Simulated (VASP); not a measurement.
Set up this calculation in VASP 6.6.1, as the native input.

```
Task                   : single point
Functional             : PBE
Potentials or basis    : VASP PAW PBE potentials, release 64 (Na_pv, Li_sv)
Cutoff                 : 520 eV
k mesh                 : 2 × 2 × 2
Occupations            : gaussian, width 0.05 eV
Spin                   : no spin polarisation
Dipole correction      : no
Further INCAR settings : LREAL = Auto; ALGO = Normal; EDIFF = 1e-06; NBANDS = 72
```

The structure of Na16Li (a cell with a defect) lies in POSCAR:

```
Na16Li
1.0
    8.4600000000      0.0000000000      0.0000000000
    0.0000000000      8.4600000000      0.0000000000
    0.0000000000      0.0000000000      8.4600000000
Na Li
16 1
Direct
   -0.0846239953     -0.0147529551     -0.0735312057
    0.5058612293      0.0074611111      0.0387884161
   -0.0170797872      0.5264530733     -0.0007618203
    0.0268353428     -0.0072703310      0.5199814421
    0.2416146572      0.2964531915      0.2535417258
    0.5399044917      0.4935638298      0.0224079196
    0.4665340426      0.0137816785      0.4722015366
    0.7980626478      0.2286592199      0.2552874704
    0.0071905437      0.5129088652      0.5314619385
    0.2784888889      0.6988366430      0.2718021277
    0.2416332151      0.2351648936      0.7997470449
    0.5147887707      0.4793176123      0.4931717494
    0.7780078014      0.7739073286      0.2648684397
    0.7301208038      0.2467445626      0.7270674941
    0.2631206856      0.7682426714      0.7942855792
    0.7013618203      0.7574633570      0.7177705674
    0.1408644208     -0.0175368794      0.1597663121
```

These files were run (other wordings do the same):

INCAR

```
PREC     = Accurate       # precision mode
ENCUT    = 520            # plane-wave cutoff, eV
EDIFF    = 1E-6           # SCF threshold, eV
ISMEAR   = 0              # smearing method
SIGMA    = 0.05           # smearing width, eV
LREAL    = Auto         
LASPH    = True           # aspherical terms in the spheres
NELM     = 100            # most SCF steps
ALGO     = Normal         # electronic algorithm
ISIF     = 2              # what is computed and relaxed
LWAVE    = False          # write WAVECAR
LCHARG   = False          # write CHGCAR
GGA      = PE             # functional
NBANDS   = 72             # bands
```

KPOINTS

```
regular mesh
0
Gamma
  2 2 2
```

Potentials or basis: VASP PAW PBE potentials, release 64 (Na_pv, Li_sv).

Run with:

```sh
$ cat potpaw_PBE.64/Na_pv/POTCAR potpaw_PBE.64/Li_sv/POTCAR > POTCAR
$ mpirun -np 1 vasp_std > vasp.out
```

Results of the run:

```
Largest force          : 0.029 eV/Å
Band gap on the k mesh : zero (an odd number of electrons rules out a gap without spin polarisation)
```

Caveat: the k points lie up to 0.37 Å⁻¹ apart, too coarse for converged energies and pressures of a metal.

Wall time 4.2 min on 1 thread of Intel(R) Xeon(R) 6975P-C (Granite Rapids), with other jobs on the host, peak memory 0.64 GiB.
